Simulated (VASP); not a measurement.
A run of VASP 6.6.1 is set up as follows.

INCAR

```
PREC = Accurate
ENCUT = 520
EDIFF = 1E-6
ISMEAR = 0
SIGMA = 0.1
LREAL = F
LASPH = T
NELM = 60
ALGO = Normal
ISIF = 2
LWAVE = F
LCHARG = F
GGA = PE
NBANDS = 68
```

The input KPOINTS:

```
Automatic mesh
0
Gamma
  4 4 4
```

File POSCAR:

```
Ge6BiP3
1.0
    0.0000000000      4.4448272800      4.4448272800
    4.4448272800      0.0000000000      4.4448272800
    4.4448272800      4.4448272800      0.0000000000
Ge Bi P
6 1 3
Direct
    0.7970743300      0.2029256700      0.2029256700
    0.2029256700      0.2029256700      0.7970743300
    0.2029256700      0.7970743300      0.7970743300
    0.2029256700      0.7970743300      0.2029256700
    0.7970743300      0.2029256700      0.7970743300
    0.7970743300      0.7970743300      0.2029256700
    0.0000000000      0.0000000000      0.0000000000
    0.7500000000      0.7500000000      0.7500000000
    0.2500000000      0.2500000000      0.2500000000
    0.5000000000      0.5000000000      0.5000000000
```

Potentials or basis: VASP PAW PBE potentials, release 64 (Ge_d, Bi_d, P).

The run is started by

```bash
$ cat potpaw_PBE.64/Ge_d/POTCAR potpaw_PBE.64/Bi_d/POTCAR potpaw_PBE.64/P/POTCAR > POTCAR
$ mpirun -np 1 vasp_std > vasp.out
```

(1) Estimate the band gap on the k mesh.

(2) What does it give for the pressure?

(3) Estimate the largest force.

Answers

(1) zero (bands 57 and 58 overlap by 0.94 eV).

(2) 143.5 GPa.

(3) 46.125 eV/Å.

Caveat: atoms lie so close that the PAW spheres overlap strongly, which falsifies energies and pressures; the cell stands under pressure; spin-orbit coupling is left out, which moves the levels of the heavy elements; forces of over 1 eV/Å act on the atoms, so gaps and moduli don't describe the material at rest.

Cost: the PBE single point behind this (10 atoms in its input) took 3.3 min of wall time on one MPI rank of AMD EPYC 7R43 (Zen 3). The host was shared, so the time is rough.
